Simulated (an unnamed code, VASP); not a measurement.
Eu in VASP and in the unnamed code

```
Eu
1.0
     0.00000    2.77790    2.77790
     2.77790    0.00000    2.77790
     2.77790    2.77790    0.00000
Eu
1
Direct
  0.00000 0.00000 0.00000
```

Change from the starting cell: volume scaled by 1.04, crystal datasets.

Alike in both runs: task electric field gradients; functional PBE; k mesh 12 × 12 × 12; occupations fermi-dirac, width 0.03 eV; collinear spin.

|  | VASP | unnamed code |
| --- | --- | --- |
| version | VASP 6.6.1 | unnamed code |
| potentials or method | VASP PAW PBE potentials, release 64 (Eu), cutoff 520 eV | all-electron PAW with datasets made for the crystal, scalar-relativistic |

VASP gave:

| Item | Value |
| --- | --- |
| pressure (GPa) | -0.8 |
| net moment per atom (μB) | 7.55 |
| size of the moment on the site where the two differ most (μB) | 6.74 |

Which values does the unnamed code return?

Pressure (GPa): -0.5; net moment per atom (μB): 7.56; size of the moment on the site where the two differ most (μB): 7.21.

Site moments also hang on the region over which each program counts them. The unnamed code ran all-electron here, and VASP with PAW potentials.

Spin-orbit coupling is off throughout.

Cost of the runs:

- unnamed code: 19 s of wall time on 1 thread (processor not recorded), started by `dft run input.yaml --threads 1 --pin off --max-ram 3072MiB --backend cpu --events-out ev --progress --plain --runs-dir out`.

Each run was timed once on a shared host, so it is rough. A time includes anything else that the run computed. The unnamed code was a development build. These times show the scale of the cost.
